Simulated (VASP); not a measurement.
**CaMgAsO4F: electric field gradients with r2SCAN**

The system is CaMgAsO4F.

```
CELL_PARAMETERS angstrom
3.39974 -4.52734 0.00000
3.39974 4.52734 0.00000
-2.87514 0.00000 6.60838
ATOMIC_POSITIONS crystal
Ca 0.16461 0.82976 0.24243
Ca 0.82976 0.16461 0.74243
Mg 0.49702 0.49535 0.00047
Mg 0.49535 0.49702 0.50047
As 0.17616 0.81811 0.74938
As 0.81811 0.17616 0.24938
O 0.75621 0.87795 0.07812
O 0.39708 0.82545 0.62027
O 0.16916 0.59720 0.87919
O 0.23535 0.11407 0.92280
O 0.82545 0.39708 0.12027
O 0.59720 0.16916 0.37919
O 0.87795 0.75621 0.57812
O 0.11407 0.23535 0.42280
F 0.57708 0.41243 0.74954
F 0.41243 0.57708 0.24954
```

```json
{"Program": "VASP 6.6.1", "Task": "electric field gradients", "Functional": "r2SCAN", "Potentials or basis": "VASP PAW PBE potentials, release 64 (Ca_sv, Mg, As, O, F)", "Cutoff": "520 eV", "k mesh": "5 × 5 × 4", "Occupations": "fermi-dirac, width 0.02 eV", "Spin": "no spin polarisation", "Dipole correction": "no", "Further INCAR settings": "LREAL = Auto; ALGO = Normal; EDIFF = 1e-08; NBANDS = 62"}
```

| Quantity | Value |
| --- | --- |
| Pressure | -5.8 GPa |
| Largest force | 0.654 eV/Å |
| Band gap on the k mesh | 4.59 eV |
| Largest electric field gradient by atom | Ca +48.2; Mg -8.9; As -14.3; O +132.4, +135.4, +133.7, +131.4 (each value once); F -37.2 V/Å² |

Forces in eV/Å, atoms in the order of the input:
```
Ca  -0.021 -0.049  0.043
Ca  -0.021  0.049  0.043
Mg   0.006  0.007 -0.010
Mg   0.006 -0.007 -0.010
As  -0.013  0.062 -0.005
As  -0.013 -0.062 -0.005
O    0.165  0.405  0.418
O   -0.493  0.320  0.287
O    0.486  0.318 -0.296
O   -0.149 -0.400 -0.438
O   -0.493 -0.320  0.287
O    0.486 -0.318 -0.296
O    0.165 -0.405  0.418
O   -0.149  0.400 -0.438
F    0.020  0.148  0.002
F    0.020 -0.148  0.002
```

Stress tensor (GPa, compression positive):
```
-5.47  0.00  0.43
 0.00 -5.75  0.00
 0.43  0.00 -6.03
```

Levels at points of the mesh, in eV from the valence-band top:
```
           k point  band 44  band 45  band 46  band 47  band 48  band 49  band 50  band 51  band 52  band 53
(0.00, 0.00, 0.00)    -0.53    -0.43    -0.12    -0.08     0.00     4.59     5.97     7.22     7.96     8.08
(0.00, 0.00, 0.50)    -0.54    -0.24    -0.24    -0.10    -0.10     5.60     5.60     7.62     7.62     8.11
```

Electric field gradients, principal values (V/Å²):
| atom | least | middle | greatest (by size) |
| --- | --- | --- | --- |
| 1 Ca | -16.519 | -31.705 | 48.224 |
| 2 Ca | -16.519 | -31.705 | 48.224 |
| 3 Mg | 2.257 | 6.646 | -8.903 |
| 4 Mg | 2.257 | 6.646 | -8.903 |
| 5 As | 1.294 | 13.012 | -14.307 |
| 6 As | 1.294 | 13.012 | -14.307 |
| 7 O | -62.944 | -69.498 | 132.442 |
| 8 O | -65.015 | -70.424 | 135.439 |
| 9 O | -63.941 | -69.788 | 133.729 |
| 10 O | -64.463 | -66.967 | 131.430 |
| 11 O | -65.015 | -70.424 | 135.439 |
| 12 O | -63.941 | -69.788 | 133.729 |
| 13 O | -62.944 | -69.498 | 132.442 |
| 14 O | -64.463 | -66.967 | 131.430 |
| 15 F | 5.915 | 31.318 | -37.233 |
| 16 F | 5.915 | 31.318 | -37.233 |

Run time: 19 min on 1 thread of Intel(R) Xeon(R) 6975P-C (Granite Rapids), with other jobs on the host, peak memory 0.5 GiB.

Caveat: the cell stands under tension; without QUAD_EFG the Cq values of the log hold for a quadrupole moment of 1 mb, not for the nuclei; the PAW data sets were made with another functional, which shifts forces and pressure a little. A k mesh can miss the band edges.
